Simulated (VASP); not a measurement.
## CsHS: single point with PBE+D3(BJ)

CsHS:

```
Cs H S
1.0
     8.30992    0.00000    0.00000
     0.00000    8.30992    0.00000
     0.00000    0.00000    9.16289
Cs H S
8 8 8
Direct
  0.40305 0.01073 0.31514
  0.89963 0.07167 0.26293
  0.05045 0.97321 0.77925
  0.02112 0.49832 0.18720
  0.02803 0.48562 0.79225
  0.53981 0.48606 0.70369
  0.51564 0.53128 0.20586
  0.49224 0.99892 0.80575
  0.11290 0.23497 0.99610
  0.40584 0.68323 0.42618
  0.15520 0.77870 0.91062
  0.22879 0.20704 0.63788
  0.78725 0.67713 0.47420
  0.80132 0.06974 0.92306
  0.64750 0.27417 0.44179
  0.70660 0.87618 0.08997
  0.76660 0.24639 0.92559
  0.26092 0.20648 0.04881
  0.30094 0.29980 0.52715
  0.77785 0.34796 0.48499
  0.24985 0.71721 0.45620
  0.73607 0.81581 0.54081
  0.84730 0.78002 0.04124
  0.30011 0.72515 0.00328
```

```
Program                : VASP 6.6.1
Task                   : single point
Functional             : PBE
Dispersion             : D3(BJ)
Potentials or basis    : VASP PAW PBE potentials, release 64 (Cs_sv, H, S)
Cutoff                 : 520 eV
k mesh                 : 1 × 1 × 1
Occupations            : fermi-dirac, width 0.05 eV
Spin                   : no spin polarisation
Dipole correction      : no
Further INCAR settings : LREAL = Auto; ALGO = Normal; EDIFF = 1e-06; NBANDS = 82
```

```json
{
 "Pressure": "2.2 GPa",
 "Largest force": "3.901 eV/Å",
 "Dispersion energy per atom": "-0.164 eV"
}
```

Forces in eV/Å, atoms in the order of the input:
```
Cs   0.617  0.065 -0.238
Cs   0.525 -0.122  0.454
Cs  -0.510  0.684 -1.258
Cs   0.286 -0.163  1.103
Cs   0.264  0.287 -1.028
Cs  -0.076  1.038  1.118
Cs   0.474 -0.521 -0.117
Cs   0.177 -0.146 -0.492
H   -0.187 -0.049 -0.008
H   -0.340  0.244  0.548
H    2.777 -1.462  2.316
H    0.629  0.653 -1.011
H   -0.165  0.435  0.341
H   -0.615  2.347  0.380
H   -0.969 -0.560 -0.153
H    1.693 -1.439 -0.925
S    0.547 -2.470  0.314
S   -0.129  0.223 -0.265
S   -1.469 -1.259  0.874
S    1.467  0.567 -0.387
S   -0.358 -0.373  0.235
S    0.255 -0.211 -0.190
S   -2.490  1.531  0.389
S   -2.404  0.704 -1.999
```

Stress tensor (GPa, compression positive):
```
 1.85  0.74 -0.15
 0.74  3.09 -0.07
-0.15 -0.07  1.60
```

Levels at points of the mesh, in eV from the Fermi level:
| k point | band 60 | band 61 | band 62 | band 63 | band 64 | band 65 | band 66 | band 67 | band 68 | band 69 |
| --- | --- | --- | --- | --- | --- | --- | --- | --- | --- | --- |
| (0.00, 0.00, 0.00) | -1.49 | -1.43 | -1.40 | -1.25 | -1.03 | 1.03 | 1.71 | 2.08 | 2.33 | 2.54 |

Wall time 80 s on 1 thread of Intel(R) Xeon(R) Platinum 8259CL CPU @ 2.50GHz (Skylake/Cascade Lake), on a shared host, peak memory 0.56 GiB.

Caveat: the k points lie up to 0.76 Å⁻¹ apart; the atoms stand as in a frame of molecular dynamics; spin-orbit coupling is left out, which moves the levels of the heavy elements; forces of over 1 eV/Å act on the atoms, so gaps and moduli don't describe the material at rest.
